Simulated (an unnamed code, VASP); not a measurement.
## Two plane-wave programs on Al12H

```
Al H
1.0
     5.67885    0.00000    0.00000
     0.00000    5.67885    0.00000
     0.00000    0.00000   21.14135
Al H
12 1
Direct
  0.25000 0.25000 0.18920
  0.25000 0.75000 0.18920
  0.75000 0.25000 0.18920
  0.75000 0.75000 0.18920
  0.00000 0.00000 0.28708
  0.00000 0.50000 0.28708
  0.50000 0.00000 0.28708
  0.50000 0.50000 0.28708
  0.25000 0.25000 0.38509
  0.25000 0.75000 0.38509
  0.75000 0.25000 0.38509
  0.75000 0.75000 0.38509
  0.25000 0.25000 0.53976
```

Alike in both runs: task single point; functional PBEsol; k mesh 5 × 5 × 1; occupations gaussian, width 0.1 eV; no spin polarisation.

|  | VASP | unnamed code |
| --- | --- | --- |
| version | VASP 6.6.1 | unnamed code |
| potentials or method | VASP PAW PBE potentials, release 64 (Al, H) | scalar-relativistic, plane waves, PAW |
| plane-wave cutoff (eV) | 520 | 420 |
| valence electrons in the cell | 37 | 37 |

|  | VASP | unnamed code | unnamed code less VASP |
| --- | --- | --- | --- |
| gap on the k mesh at the Fermi level (eV) | none | none | - |
| rms of the force components (eV/Å) | 0.159 | 0.159 | -0.0002 |

VASP's potentials were made for PBE, not for PBEsol. Atom by atom the forces differ by 0.001 eV/Å (rms over components). A gap of «none» marks a metal or a gap that the smearing closes. With one functional, cell and mesh, what is left measures potentials, basis and numerics.

How long it took:

- unnamed code: 11 s of wall time on 1 thread of an Intel Xeon Platinum 8259CL (Skylake/Cascade Lake), started by `dft run input.yaml --threads 1 --pin off --max-ram 3072MiB --backend cpu --events-out ev --progress --plain --runs-dir out`.

Each time is that of a single run on a host shared with other jobs, which can slow it. A run may also have computed things that aren't shown. The unnamed code was a development build. These times show the scale of the cost.
